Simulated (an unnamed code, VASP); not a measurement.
YN: VASP beside the unnamed code

```
Y N
1.0
    -0.02590    2.42672    2.42672
     2.42672   -0.02590    2.42672
     2.42672    2.42672   -0.02590
Y N
1 1
Direct
  0.00000 0.00000 0.00000
  0.50000 0.50000 0.50000
```

Change from the starting cell: strained cell.

Alike in both runs: task relaxation of the atoms; functional PBEsol; k mesh 12 × 12 × 12; occupations gaussian, width 0.01 eV; no spin polarisation.

```csv
,VASP,unnamed code
version,VASP 6.6.1,unnamed code
potentials or method,"VASP PAW PBE potentials, release 64 (Y_sv, N)","scalar-relativistic, plane waves, PAW"
plane-wave cutoff (eV),520,420
valence electrons in the cell,16,16
```

```tsv
	VASP	unnamed code	unnamed code less VASP
gap on the k mesh at the Fermi level, each at its own relaxed structure (eV)	0.05	0.05	+0.001
```

VASP's potentials were made for PBE, not for PBEsol, and the unnamed code warns of the same on its side. The unnamed code's warnings: stress scf threshold loose.

Noted on VASP's run: the relaxation stopped at its first step, so nothing moved.

Time and hardware:

- unnamed code: 1.4 s of wall time on 4 threads of an Arm Neoverse V1, started by `dft run input.yaml --threads 4 --pin off --max-ram 10240MiB --backend cpu --events-out ev --progress --plain --runs-dir out`.

Each time is that of a single run on a host shared with other jobs, which can slow it. The unnamed code's time covers its whole relaxation. The unnamed code was a development build. These times show the scale of the cost.
